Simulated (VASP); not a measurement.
# YB4Ir6 (a cell with a defect) in VASP: single point with PBE

Aim: the single point of YB4Ir6 (a cell with a defect) with PBE.

Program: VASP 6.6.1. These are calculated values, not measurements. Logs are shortened: lines on timing, memory, paths and dates and some standing lists are left out, and cuts for length are marked.

### Step 1. The cell of the first run

The cell holds a defect, 11 atoms: a = 5.407 Å, b = 5.407 Å, c = 6.175 Å, α = 89.81°, β = 89.81°, γ = 119.94°.

### Step 2. Single point, PBE

File INCAR:

```
SYSTEM = YB4Ir6
PREC = Accurate
ENCUT = 420
EDIFF = 1E-6
ISMEAR = 1
SIGMA = 0.15
LREAL = .FALSE.
LASPH = .TRUE.
NELM = 120
ALGO = Normal
ISIF = 2
LWAVE = .FALSE.
LCHARG = .TRUE.
GGA = PE
LELF = .TRUE.
LVHAR = .TRUE.
NBANDS = 50
GGA_COMPAT = .FALSE.
```

File KPOINTS:

```
regular mesh
0
G
  3 3 2
  0 0 0
```

File POSCAR:

```
YB4Ir6
1.0
    2.7057580000      4.6812800000      0.0000000000
    2.7057580000     -4.6812800000      0.0000000000
    0.0409460000      0.0000000000     -6.1744880000
B Ir Y
4 6 1
Direct
    0.3276766481      0.6401832703      0.0015210978
    0.6695138261      0.3117988422      0.0016704219
    0.3275156101      0.6371843332      0.4939044339
    0.6697960610      0.3075543237      0.4940257395
    0.4824972247     -0.0022477596      0.2472321592
   -0.0009708913      0.5346877320      0.2473840746
    0.5158734428      0.5146600995      0.2467304172
    0.4930354038     -0.0023882837      0.7580869863
   -0.0009394653      0.5100891423      0.7559758801
    0.5051067271      0.5036789125      0.7566352060
   -0.0000091043      0.0096984971      0.6247948008
```

Potentials or basis: VASP PAW PBE potentials, release 64 (B, Ir, Y_sv).

Started as:

```bash
> cat potpaw_PBE.64/B/POTCAR potpaw_PBE.64/Ir/POTCAR potpaw_PBE.64/Y_sv/POTCAR > POTCAR
> mpirun -np 1 vasp_std > vasp.out
```

OUTCAR:

```text
SYSTEM = YB4Ir6
   PREC = Accurate
   ENCUT = 420
   EDIFF = 1E-6
   ISMEAR = 1
   LREAL = .FALSE.
   LASPH = .TRUE.
   NELM = 120
   ISIF = 2
   GGA = PE

 ion  position               nearest neighbor table
   1  0.328  0.640  0.002-  10 2.11   7 2.12   9 2.17   6 2.18   8 2.25   5 2.27
   2  0.670  0.312  0.002-   5 2.11   8 2.11   9 2.17   6 2.19  10 2.25   7 2.26
   3  0.328  0.637  0.494-   7 2.12  10 2.18   6 2.20   9 2.24   5 2.27   8 2.36  11 3.05  11 3.26

   4  0.670  0.308  0.494-   5 2.12   8 2.18   6 2.19   9 2.25   7 2.28  10 2.34  11 3.05  11 3.24

   5  0.482  0.998  0.247-   2 2.11   4 2.12   1 2.27   3 2.27   6 2.56   7 2.71   7 2.71   6 2.85
                             8 3.02   8 3.16  11 3.52  11 3.62
   6  0.999  0.535  0.247-   1 2.18   4 2.19   2 2.19   3 2.20   7 2.56   5 2.56   7 2.85   5 2.85
                             9 3.04   9 3.14  11 3.47  11 3.67
   7  0.516  0.515  0.247-   3 2.12   1 2.12   2 2.26   4 2.28   6 2.56   5 2.71   5 2.71   6 2.85
                            10 3.03  10 3.15  11 3.54  11 3.61
   8  0.493  0.998  0.758-   2 2.11   4 2.18   1 2.25   3 2.36   9 2.66  10 2.70  10 2.70   9 2.76
                            11 2.82  11 2.83   5 3.02   5 3.16
   9  0.999  0.510  0.756-   2 2.17   1 2.17   3 2.24   4 2.25  10 2.65   8 2.66  10 2.75   8 2.76
                            11 2.82  11 2.83   6 3.04   6 3.14
  10  0.505  0.504  0.757-   1 2.11   3 2.18   2 2.25   4 2.34   9 2.65   8 2.70   8 2.70   9 2.75
                            11 2.82  11 2.83   7 3.03   7 3.15
  11  1.000  0.010  0.625-   9 2.82  10 2.82   8 2.82   8 2.83  10 2.83   9 2.83   3 3.05   4 3.05
                             4 3.24   3 3.26   6 3.47   5 3.52   7 3.54   7 3.61   5 3.62   6 3.67

  LATTYP: Found a base centered monoclinic cell.
 ALAT       =     5.4115160000
 B/A-ratio  =     1.7301177711
 C/A-ratio  =     1.1410155241
 COS(beta)  =    -0.0066313352

  Lattice vectors:

 A1 = (  -2.7057580000,  -4.6812800000,   0.0000000000)
 A2 = (  -2.7057580000,   4.6812800000,   0.0000000000)
 A3 = (   0.0409460000,   0.0000000000,  -6.1744880000)

Analysis of symmetry for initial positions (statically):
=====================================================================
 Subroutine PRICEL returns:
 Original cell was already a primitive cell.

 Routine SETGRP: Setting up the symmetry group for a
 base centered monoclinic supercell.

 Subroutine GETGRP returns: Found  1 space group operations
 (whereof  1 operations were pure point group operations)
 out of a pool of  4 trial point group operations.

The static configuration has the point symmetry C_1 .

Analysis of symmetry for dynamics (positions and initial velocities):
=====================================================================
 Subroutine PRICEL returns:
 Original cell was already a primitive cell.

 Routine SETGRP: Setting up the symmetry group for a
 base centered monoclinic supercell.

 Subroutine GETGRP returns: Found  1 space group operations
 (whereof  1 operations were pure point group operations)
 out of a pool of  4 trial point group operations.

The dynamic configuration has the point symmetry C_1 .

 Subroutine INISYM returns: Found  1 space group operations
 (whereof  1 operations are pure point group operations),
 and found     1 'primitive' translations

----------------------------------------------------------------------------------------

                                     Primitive cell

  volume of cell :     156.4172

  direct lattice vectors                    reciprocal lattice vectors
     2.705758000  4.681280000  0.000000000     0.184791101  0.106808394  0.001225439
     2.705758000 -4.681280000  0.000000000     0.184791101 -0.106808394  0.001225439
     0.040946000  0.000000000 -6.174488000     0.000000000  0.000000000 -0.161956748

  length of vectors
     5.406987035  5.406987035  6.174623765     0.213441528  0.213441528  0.161956748

  position of ions in fractional coordinates (direct lattice)
     0.327676648  0.640183270  0.001521098
     0.669513826  0.311798842  0.001670422
     0.327515610  0.637184333  0.493904434
     0.669796061  0.307554324  0.494025740
     0.482497225  0.997752240  0.247232159
     0.999029109  0.534687732  0.247384075
     0.515873443  0.514660099  0.246730417
     0.493035404  0.997611716  0.758086986
     0.999060535  0.510089142  0.755975880
     0.505106727  0.503678912  0.756635206
     0.999990896  0.009698497  0.624794801

  ion indices of the primitive-cell ions
   primitive index   ion index
                 1           1
                 2           2
                 3           3
                 4           4
                 5           5
                 6           6
                 7           7
                 8           8
                 9           9
                10          10
                11          11

----------------------------------------------------------------------------------------

 KPOINTS: regular mesh

Automatic generation of k-mesh.
 Grid dimensions read from file:
 generate k-points for:    3    3    2

 Generating k-lattice:

  Cartesian coordinates                     Fractional coordinates (reciprocal lattice)
     0.061597034  0.035602798  0.000408480     0.333333333 -0.000000000 -0.000000000
     0.061597034 -0.035602798  0.000408480    -0.000000000  0.333333333 -0.000000000
     0.000000000  0.000000000 -0.080978374     0.000000000  0.000000000  0.500000000

  Length of vectors
     0.071147176  0.071147176  0.080978374

  Shift w.r.t. Gamma in fractional coordinates (k-lattice)
     0.000000000  0.000000000  0.000000000

 Subroutine IBZKPT returns following result:
 ===========================================

 Found     10 irreducible k-points:

 Following reciprocal coordinates:
            Coordinates               Weight
  0.000000  0.000000  0.000000      1.000000
  0.333333  0.000000  0.000000      2.000000
 -0.000000 -0.333333  0.000000      2.000000
  0.333333  0.333333  0.000000      2.000000
 -0.333333  0.333333  0.000000      2.000000
  0.000000  0.000000  0.500000      1.000000
  0.333333  0.000000  0.500000      2.000000
 -0.000000 -0.333333  0.500000      2.000000
  0.333333  0.333333  0.500000      2.000000
 -0.333333  0.333333  0.500000      2.000000
   k-points           NKPTS =     10   k-points in BZ     NKDIM =     10   number of bands    NBANDS=     50
   number of dos      NEDOS =    301   number of ions     NIONS =     11
   total plane-waves  NPLWV =  54432
   dimension x,y,z NGX =    36 NGY =   36 NGZ =   42
   dimension x,y,z NGXF=    72 NGYF=   72 NGZF=   84
   ions per type =               4   6   1
   NGX,Y,Z   is equivalent  to a cutoff of  11.07, 11.07, 11.31 a.u.
   NGXF,Y,Z  is equivalent  to a cutoff of  22.14, 22.14, 22.62 a.u.
 SYSTEM =  YB4Ir6
   PREC   = accura    normal or accurate (medium, high low for compatibility)
   ISTART =      0    job   : 0-new  1-cont  2-samecut
   ICHARG =      2    charge: 1-file 2-atom 10-const
   ISPIN  =      1    spin polarized calculation?
   LNONCOLLINEAR =      F non collinear calculations
   LSORBIT =      F    spin-orbit coupling
   LASPH  =      T    aspherical Exc in radial PAW
   ENCUT  =  420.0 eV  30.87 Ry    5.56 a.u.   9.04  9.04 10.32*2*pi/ulx,y,z
   NELM   =    120;   NELMIN=  2; NELMDL= -5     # of ELM steps
   EDIFF  = 0.1E-05   stopping-criterion for ELM
   LREAL  =      F    real-space projection
[... 7 lines left out ...]
   TEBEG  =    0.0;   TEEND  =   0.0 temperature during run
   PSTRESS=    0.0 pullay stress
   NELECT =      77.0000    total number of electrons
   NUPDOWN=      -1.0000    fix difference up-down
   EMIN   =  10.00;   EMAX   =-10.00  energy-range for DOS
   EFERMI =   0.00;   METHOD = LEGACY
   ISMEAR =     1;   SIGMA  =   0.15  broadening in eV -4-tet -1-fermi 0-gaus
   EFERMI_NEDOS =   21; number of points for ismear=-14 and -15
   IALGO  =     38    algorithm
   IMIX   =      4    mixing-type and parameters
     AMIX     =   0.40;   BMIX     =  1.00
     AMIX_MAG =   1.60;   BMIX_MAG =  1.00
  volume/ion in A,a.u.               =      14.22        95.96
  Fermi-wavevector in a.u.,A,eV,Ry     =   1.292638  2.442732 22.734150  1.670913
  Thomas-Fermi vector in A             =   2.424333
   LORBIT       =      0    0 simple, 1 ext, 2 COOP (PROOUT), +10 PAW based schemes
   GGA     = PE    functional components
   LHFCALC =     F    Hartree Fock is set to
   AEXX    =    0.0000 exact exchange contribution
   IVDW    =     0    specifies the selected vdW correction
   LEPSILON=     F    determine dielectric tensor
   LRPA    =     F    only Hartree local field effects (RPA)
 non-spin polarized calculation
 Methfessel and Paxton  Order N= 1 SIGMA  =   0.15
  energy-cutoff  :      420.00
  volume of cell :      156.42
 maximum number of plane-waves:      3092
   NGX = 19   NGY = 19   NGZ = 21

 number of electron      76.9999997 magnetization

 Free energy of the ion-electron system (eV)
  ---------------------------------------------------
  ext. energy  EPLUGINS =         0.00000000
  ---------------------------------------------------
  free energy    TOTEN  =       -88.73164252 eV

  energy without entropy =      -88.74046667  energy(sigma->0) =      -88.73458391

 E-fermi :   6.6383     XC(G=0): -11.9754

 val. band max:        6.6062767600   @ k =   0.0000   0.0000   0.0000
 cond. band min:       6.8180658592   @ k =   0.3333   0.3333   0.0000
 fundamental gap:      0.2117890992
 Fermi energy:         6.6383062494

 k-point     1 :       0.0000    0.0000    0.0000
  band No.  band energies     occupation
      1     -35.6036      2.00000
      2     -15.7037      2.00000
      3     -15.6557      2.00000
      4     -15.6413      2.00000
      5      -5.2612      2.00000
      6      -3.0023      2.00000
[... 42 lines left out ...]
     49       9.9986      0.00000
     50      12.1381      0.00000
[... 475 lines left out ...]
     49      10.7164      0.00000
     50      11.0359      0.00000

------------------------ aborting loop because EDIFF is reached ----------------------------------------

  FORCE on cell =-STRESS in cart. coord.  units (eV):
  Direction    XX          YY          ZZ          XY          YZ          ZX
  --------------------------------------------------------------------------------------
  -------------------------------------------------------------------------------------
  Total       14.2583847     14.9846328    -10.9563710     -0.4643096      0.4667423      0.3666733
  in kB      146.0482627    153.4872030   -112.2258222     -4.7559113      4.7808288      3.7558249
  external PRESSURE =      62.4365478 kB  Pullay stress =       0.0000000 kB

 VOLUME and BASIS-vectors are now :
 -----------------------------------------------------------------------------
  energy-cutoff  :      420.00
  volume of cell :      156.42
      direct lattice vectors                 reciprocal lattice vectors
     2.705758000  4.681280000  0.000000000     0.184791101  0.106808394  0.001225439
     2.705758000 -4.681280000  0.000000000     0.184791101 -0.106808394  0.001225439
     0.040946000  0.000000000 -6.174488000     0.000000000  0.000000000 -0.161956748

 POSITION                                       TOTAL-FORCE (eV/Angst)
 -----------------------------------------------------------------------------------
      2.61886     -1.46293     -0.00939         0.048410     -0.065948     -0.183761
      2.65526      1.67456     -0.01031         0.027115     -0.078934     -0.183190
      2.63047     -1.44965     -3.04961         0.001955     -0.020804     -0.293402
      2.66470      1.69575     -3.05036         0.010931     -0.011484     -0.293290
      4.01532     -2.41205     -1.52653        -0.030906      0.020579     -0.181579
      4.16000      2.17371     -1.52747        -0.029722      0.043777     -0.173801
      2.79848      0.00568     -1.52343         0.000260      0.032745     -0.182089
      4.06437     -2.36206     -4.68080        -0.047334      0.022392     -0.380573
      4.11435      2.28901     -4.66776         0.012044     -0.013691     -0.360875
      2.76051      0.00668     -4.67183         0.011947      0.057126     -0.384144
      2.75756      4.63584     -3.85779        -0.004698      0.014242      2.616704
 -----------------------------------------------------------------------------------
    total drift:                                0.000129      0.000040     -0.000578

  FREE ENERGIE OF THE ION-ELECTRON SYSTEM (eV)
  ---------------------------------------------------
  free  energy   TOTEN  =       -88.7316425250 eV

  energy  without entropy=      -88.7404666669  energy(sigma->0) =      -88.73458391
```

Wall time 3.7 min (1 thread of Intel Xeon 8481C, shared host); peak memory 0.25 GiB.

What came out:

```
Free energy            : -88.7316 eV
Pressure               : 6.2 GPa
Largest force          : 2.617 eV/Å
Band gap on the k mesh : zero (an odd number of electrons rules out a gap without spin polarisation)
```

Forces on the atoms (eV/Å):
```
B    0.048 -0.066 -0.184
B    0.027 -0.079 -0.183
B    0.002 -0.021 -0.293
B    0.011 -0.011 -0.293
Ir  -0.031  0.021 -0.182
Ir  -0.030  0.044 -0.174
Ir   0.000  0.033 -0.182
Ir  -0.047  0.022 -0.381
Ir   0.012 -0.014 -0.361
Ir   0.012  0.057 -0.384
Y   -0.005  0.014  2.617
```

Stress tensor (GPa, compression positive):
```
 14.60  -0.48   0.38
 -0.48  15.35   0.48
  0.38   0.48 -11.22
```

Levels at points of the mesh, in eV from the Fermi level:
| k point | band 35 | band 36 | band 37 | band 38 | band 39 | band 40 | band 41 | band 42 | band 43 | band 44 |
| --- | --- | --- | --- | --- | --- | --- | --- | --- | --- | --- |
| (0.00, 0.00, 0.00) | -0.43 | -0.39 | -0.27 | -0.19 | -0.03 | 0.55 | 0.58 | 1.15 | 1.68 | 1.86 |
| (0.00, 0.00, 0.50) | -0.47 | -0.45 | -0.35 | 0.31 | 1.07 | 1.10 | 1.72 | 1.94 | 2.29 | 2.36 |

Caveat: the k points lie up to 0.51 Å⁻¹ apart, too coarse for converged energies and pressures of a metal; spin-orbit coupling is left out, which moves the levels of the heavy elements.

The gap in the log of VASP goes by the Fermi energy; the results here count the filled bands.